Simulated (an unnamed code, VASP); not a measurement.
## Two plane-wave programs on Nb

The input POSCAR:

```
Nb
1.0
    0.0000000000      2.1150000000      2.1150000000
    2.1150000000      0.0000000000      2.1150000000
    2.1150000000      2.1150000000      0.0000000000
Nb
1
Direct
    0.0000000000      0.0000000000      0.0000000000
```

The input INCAR.step1:

```
SYSTEM = Nb
PREC = Accurate
ENCUT = 520
EDIFF = 1E-5
ISMEAR = -1
SIGMA = 0.05
LREAL = .False.
LASPH = .True.
NELM = 60
ALGO = Normal
ISIF = 2
LWAVE = .True.
GGA = PE
NBANDS = 12
```

File INCAR.step2:

```
SYSTEM = Nb
PREC = Accurate
ENCUT = 520
EDIFF = 1E-7
ISMEAR = -1
SIGMA = 0.05
LREAL = .False.
LASPH = .True.
NELM = 60
ALGO = Normal
ISIF = 2
LWAVE = .False.
LCHARG = .True.
GGA = PS
LHFCALC = .True.
AEXX = 0.25
HFSCREEN = 0.207
PRECFOCK = Normal
LELF = .True.
LVHAR = .True.
ISTART = 1
NBANDS = 12
```

File KPOINTS:

```
regular mesh
0
Gamma
  6 6 6
  0 0 0
```

The input input.yaml:

```yaml
crystal:
  lattice:
    - [0.0, 2.115, 2.115]
    - [2.115, 0.0, 2.115]
    - [2.115, 2.115, 0.0]
  atoms:
    - { symbol: Nb, position: [0.0, 0.0, 0.0] }
hamiltonian:
  xc:
    exchange: hjs_pbesol
    correlation: pbesol
    exx: { coeff: 0.25, omega: 0.207 }
  pseudopotentials: { kind: paw }
kpoints:
  mp_grid: { grid: [6, 6, 6] }
  band_path:
    path:
      - [[0.0, 0.0, 0.0], [0.5, 0.0, 0.5], [0.5, 0.25, 0.75], [0.375, 0.375, 0.75], [0.0, 0.0, 0.0], [0.5, 0.5, 0.5], [0.625, 0.25, 0.625], [0.5, 0.25, 0.75], [0.5, 0.5, 0.5], [0.375, 0.375, 0.75]]
      - [[0.625, 0.25, 0.625], [0.5, 0.0, 0.5]]
    npoints: 4
scf:
  occupations: { method: fermi_dirac, width: 0.05 }
  n_extra_bands: 6
output:
  forces: true
  stress: true
  eigenvalues: true
  fatbands: false
```

Alike in both runs: functional PBEsol-based screened hybrid with a share of 0.25 of exact exchange and HFSCREEN = 0.207; k mesh 6 × 6 × 6; occupations fermi-dirac, width 0.05 eV; no spin polarisation.

|  | VASP | unnamed code |
| --- | --- | --- |
| version | VASP 6.6.1 | unnamed code |
| potentials or method | VASP PAW PBE potentials, release 64 (Nb_sv) | unnamed-code PAW |
| plane-wave cutoff (eV) | 520 | 420 |
| valence electrons in the cell | 13 | 13 |
| task | single point | band structure |

The unnamed code gave:

* gap on the k mesh at the Fermi level (eV): none
* pressure (GPa): -5.9

Problem. Which values does VASP return?

Solution. gap on the k mesh at the Fermi level (eV): none; pressure (GPa): -6.3.

VASP's potentials were made for PBE, not for PBEsol-based screened hybrid. A gap of «none» marks a metal or a gap that the smearing closes.

The k mesh is coarse, so the values compare programs but aren't converged.

Run times:

- unnamed code: 60 s of wall time on 2 threads of an Arm Neoverse V1, started by `dft run input.yaml --threads 2 --pin off --max-ram 5632MiB --backend cpu --events-out ev --progress --plain --runs-dir out`.

Each run was timed once on a shared host, so it is rough. A run may also have computed things that aren't shown. The unnamed code was a development build. These times show the scale of the cost.
